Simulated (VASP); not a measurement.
Set up this calculation in VASP 6.6.1, as the native input.

```yaml
Task: relaxation of the atoms
Functional: PBEsol
Potentials_or_basis: VASP PAW PBE potentials, release 64 (Co, Al)
Cutoff: 520 eV
k_mesh: 10 × 10 × 1
Occupations: gaussian, width 0.1 eV
Spin: no spin polarisation
Dipole_correction: yes
Atoms_held_fixed_from_0: "[0, 1, 3]"
Further_INCAR_settings: ALGO = Normal; EDIFF = 1e-07; IBRION = 2; EDIFFG = -0.03; NSW = 90
```

The structure of AlCo lies in POSCAR:

```
AlCo
1.0
    2.8225855360      0.0000000000      0.0000000000
    0.0000000000      2.8225855360      0.0000000000
    0.0000000000      0.0000000000     24.0564638401
Co Al
3 3
Selective dynamics
Direct
    0.5000000000      0.5000000000      0.3533353886  F F F
    0.5000000000      0.5000000000      0.4706670777  F F F
    0.5000000000      0.5000000000      0.5879987668  T T T
    0.0000000000      0.0000000000      0.4120012332  F F F
    0.0000000000      0.0000000000      0.5293329223  T T T
    0.0000000000      0.0000000000      0.6466646114  T T T
```

One way to write it, as run:

INCAR

```
SYSTEM = AlCo
PREC = Accurate
ENCUT = 520
EDIFF = 1E-7
ISMEAR = 0
SIGMA = 0.1
LREAL = .FALSE.
LASPH = .TRUE.
NELM = 100
ALGO = Normal
ISIF = 2
LWAVE = .FALSE.
LCHARG = .FALSE.
LDIPOL = .TRUE.
IDIPOL = 3
DIPOL = 0.5 0.5 0.500
GGA = PS
IBRION = 2
NSW = 90
EDIFFG = -0.03
```

KPOINTS

```
regular mesh
0
G
  10 10 1
  0 0 0
```

Potentials or basis: VASP PAW PBE potentials, release 64 (Co, Al).

Command:

```sh
$ cat potpaw_PBE.64/Co/POTCAR potpaw_PBE.64/Al/POTCAR > POTCAR
$ mpirun -np 1 vasp_std > vasp.out
```

It gave:

| Item | Value |
| --- | --- |
| Energy gained by relaxing | 4.5 meV/atom |
| Ionic steps | 12 |
| Band gap on the k mesh | zero (bands 18 and 19 overlap by 0.77 eV) |

Caveat: the run has no spin polarisation.

Wall time 24 min on 1 thread of Intel(R) Xeon(R) Platinum 8175M CPU @ 2.50GHz (Skylake/Cascade Lake), with other jobs on the host, peak memory 0.36 GiB.
